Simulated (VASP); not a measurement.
Nb, 1 atom in the cell. It takes space group Im-3m (No. 229, cubic). The conventional cell has a = 3.353 Å, b = 3.353 Å, c = 3.353 Å, α = 90.00°, β = 90.00°, γ = 90.00°. Within 3.8 Å of Nb (site symmetry m-3m) lie 14 Nb at 2.90 to 3.35 Å.  This cell differs from its parent crystal: volume scaled by 1.04.

- Program: VASP 6.6.1
- Task: electric field gradients
- Functional: PBE
- Potentials or basis: VASP PAW PBE potentials, release 64 (Nb_sv)
- Cutoff: 520 eV
- k mesh: 16 × 16 × 16
- Occupations: fermi-dirac, width 0.08 eV
- Spin: no spin polarisation
- Dipole correction: no
- Further INCAR settings: ALGO = Normal; EDIFF = 1e-08; NBANDS = 12

Potentials or basis: VASP PAW PBE potentials, release 64 (Nb_sv).

Launch:

```console
$ cat potpaw_PBE.64/Nb_sv/POTCAR > POTCAR
$ mpirun -np 1 vasp_std > vasp.out
```

Hardware: 1 thread of Intel(R) Xeon(R) 6975P-C (Granite Rapids), with other jobs on the host.

Task: How long does it take, and how much memory?

Result: Run time: 12 s on 1 thread of Intel(R) Xeon(R) 6975P-C (Granite Rapids) (shared host), peak memory 0.15 GiB. Counts: scf iterations 15, k points 145.
